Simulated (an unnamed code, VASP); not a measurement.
# HfTe2H: VASP beside the unnamed code

```xyz
4
Lattice="3.9048 0.0000 0.0000 -1.9524 3.3817 0.0000 0.0000 0.0000 20.8900" Properties=species:S:1:pos:R:3 pbc="T T T"
Hf    0.0000    0.0000    5.7950
Te    0.0000    2.2545    7.5900
Te    1.9524    1.1272    4.0000
H     1.3016    3.3817   10.0900
```

Alike in both runs: task single point; functional PBE; dispersion D3(BJ); k mesh 9 × 9 × 1; occupations gaussian, width 0.1 eV; collinear spin.

```csv
,VASP,unnamed code
version,VASP 6.6.1,unnamed code
potentials or method,"VASP PAW PBE potentials, release 64 (Hf_pv, Te, H), cutoff 400 eV","scalar-relativistic, plane waves, PAW"
valence electrons in the cell,23,59
```

VASP gave:

* gap on the k mesh at the Fermi level (eV): none
* rms of the force components (eV/Å): 0.024
* net moment per atom (μB): 0.25
* size of the moment on the site where the two differ most (μB): 0.37

**Question.** Which values does the unnamed code return?

**Answer.** gap on the k mesh at the Fermi level (eV): none; rms of the force components (eV/Å): 0.023; net moment per atom (μB): 0.25; size of the moment on the site where the two differ most (μB): 0.84.

Site moments also hang on the region over which each program counts them. Atom by atom the forces differ by 0.010 eV/Å (rms over components). A gap of «none» marks a metal or a gap that the smearing closes. VASP's potentials hold 23 valence electrons a cell and the unnamed code's 59, so a difference there can come from the potentials and not from the codes.

Spin-orbit coupling is off throughout.

Run times:

|  | VASP | unnamed code |
| --- | --- | --- |
| wall time | not given | 201 s |
| run on | 1 core | 1 thread |
| processor | AMD EPYC 9R45 (Zen 5) | Arm Neoverse N1 |
| launch command | `mpirun -np 1 vasp_std > vasp.out` | `dft run input.yaml --threads 1 --pin off --max-ram 3072MiB --backend cpu --events-out ev --progress --plain --runs-dir out` |

Each time is that of a single run on a host shared with other jobs, which can slow it. A run may also have computed things that aren't shown. The unnamed code was a development build. These times show the scale of the cost.
